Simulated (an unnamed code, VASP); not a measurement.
## One calculation of Sn, two programs

Contents of POSCAR:

```
Sn
1.0
    0.0000000000      3.2333428000      3.2333428000
    3.2333428000      0.0000000000      3.2333428000
    3.2333428000      3.2333428000      0.0000000000
Sn
2
Direct
    0.7500000000      0.7500000000      0.7500000000
    0.5000000000      0.5000000000      0.5000000000
```

File INCAR.step1:

```
ALGO     = Normal         # electronic algorithm
EDIFF    = 1E-5           # SCF threshold, eV
ENCUT    = 600            # plane-wave cutoff, eV
GGA      = PE             # functional
ISMEAR   = -1             # smearing method
LASPH    = T              # aspherical terms in the spheres
LCHARG   = F              # write CHGCAR
LREAL    = F              # projectors in reciprocal space
LWAVE    = T              # write WAVECAR
NBANDS   = 21             # bands
NELM     = 100            # most SCF steps
PREC     = Accurate       # precision mode
SIGMA    = 0.05           # smearing width, eV
```

The input INCAR.step2:

```
AEXX     = 0.25           # exact-exchange fraction
ALGO     = Normal         # electronic algorithm
EDIFF    = 1E-6           # SCF threshold, eV
EDIFFG   = -0.01          # ionic threshold
ENCUT    = 600            # plane-wave cutoff, eV
GGA      = PE             # functional
HFSCREEN = 0.3            # screening, 1/A
IBRION   = 2              # ionic algorithm
ISIF     = 3              # what is computed and relaxed
ISMEAR   = -1             # smearing method
ISTART   = 1            
LASPH    = T              # aspherical terms in the spheres
LCHARG   = F              # write CHGCAR
LHFCALC  = T              # exact exchange
LREAL    = F              # projectors in reciprocal space
LWAVE    = F              # write WAVECAR
NELM     = 100            # most SCF steps
NSW      = 60             # ionic steps
PREC     = Accurate       # precision mode
PRECFOCK = Normal       
SIGMA    = 0.05           # smearing width, eV
```

File KPOINTS:

```
k-points
0
Gamma
  4 4 4
```

The input input.yaml:

```yaml
crystal:
  lattice:
    - [0.0, 3.2333428, 3.2333428]
    - [3.2333428, 0.0, 3.2333428]
    - [3.2333428, 3.2333428, 0.0]
  atoms:
    - { symbol: Sn, position: [0.75, 0.75, 0.75] }
    - { symbol: Sn, position: [0.5, 0.5, 0.5] }
hamiltonian:
  xc: { exchange: pbe, correlation: pbe, exx: { coeff: 0.25, omega: 0.3 } }
  pseudopotentials: { kind: paw }
kpoints:
  mp_grid: { grid: [4, 4, 4] }
scf:
  occupations: { method: fermi_dirac, width: 0.05 }
output:
  forces: true
  stress: true
relax:
  f_tol: 0.01
  max_steps: 40
  cell: { stress_tol: 0.05 }
```

Alike in both runs: task relaxation of cell and atoms; functional PBE-based screened hybrid with a share of 0.25 of exact exchange and HFSCREEN = 0.3; k mesh 4 × 4 × 4; occupations fermi-dirac, width 0.05 eV; no spin polarisation.

```csv
,VASP,unnamed code
version,VASP 6.6.1,unnamed code
potentials or method,"VASP PAW PBE potentials, release 64 (Sn_d)",unnamed-code PAW
plane-wave cutoff (eV),600,420
valence electrons in the cell,28,28
```

The unnamed code gave:

| Property | Result |
| --- | --- |
| gap on the k mesh at the Fermi level, each at its own relaxed structure (eV) | none |
| relaxed volume (Å³/atom) | 35.84 |
| relaxed length of the cell vector where the two differ most in proportion (Å) | 4.663 |

Which values does VASP return?

gap on the k mesh at the Fermi level, each at its own relaxed structure (eV): none; relaxed volume (Å³/atom): 35.85; relaxed length of the cell vector where the two differ most in proportion (Å): 4.663.

VASP's potentials were made for PBE, not for PBE-based screened hybrid. A gap of «none» marks a metal or a gap that the smearing closes.

The k mesh is coarse, so the values compare programs but aren't converged. Noted on the unnamed code's run: the plane-wave basis is chosen anew once the cell has moved, so the energies of steps on either side of that aren't comparable.

Time and hardware:

|  | VASP | unnamed code |
| --- | --- | --- |
| wall time | not given | 162 s |
| run on | 1 core | 2 threads |
| processor | AMD EPYC 7R13 (Zen 3) | Intel Xeon at 2.5 GHz (Skylake/Cascade Lake) |
| launch command | `mpirun -np 1 vasp_std > vasp.out` | `dft run input.yaml --threads 2 --pin off --max-ram 5632MiB --backend cpu --events-out ev --progress --plain --runs-dir out` |

Each time is that of a single run on a host shared with other jobs, which can slow it. The unnamed code's time covers its whole relaxation, of 5 steps. The unnamed code was a development build.
